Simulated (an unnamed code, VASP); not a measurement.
# KCl in VASP and in the unnamed code

```
CELL_PARAMETERS angstrom
0.00000 3.15610 3.15610
3.15610 0.00000 3.15610
3.15610 3.15610 0.00000
ATOMIC_POSITIONS crystal
K 0.00000 0.00000 0.00000
Cl 0.50000 0.50000 0.50000
```

Alike in both runs: task single point; functional LDA; k mesh 6 × 6 × 6; occupations gaussian, width 0.1 eV; no spin polarisation.

```csv
,VASP,unnamed code
version,VASP 6.6.1,unnamed code
potentials or method,"VASP PAW LDA potentials, release 64 (K_sv, Cl)","scalar-relativistic, plane waves, PAW"
plane-wave cutoff (eV),500,420
valence electrons in the cell,16,16
```

|  | VASP | unnamed code | unnamed code less VASP |
| --- | --- | --- | --- |
| gap on the k mesh at the Fermi level (eV) | 4.72 | 4.71 | -0.004 |
| least direct gap on the mesh (eV) | 4.72 | 4.71 | -0.004 |
| pressure (GPa) | -2.1 | -2.1 | -0.02 |

LDA's correlation is that of Perdew and Zunger in VASP and of Perdew and Wang (1992) in the unnamed code.

Run times:

|  | VASP | unnamed code |
| --- | --- | --- |
| wall time | not given | 1.8 s |
| run on | 1 core | 1 thread |
| processor | AMD EPYC 7R13 (Zen 3) | not recorded |
| launch command | `mpirun -np 1 vasp_std > vasp.out` | `dft run input.yaml --threads 1 --pin off --max-ram 1228MiB --backend cpu --events-out ev --progress --plain --runs-dir out` |

Each run was timed once on a host shared with other jobs, which can slow it. A run may also have computed things that aren't shown. The unnamed code was a development build.
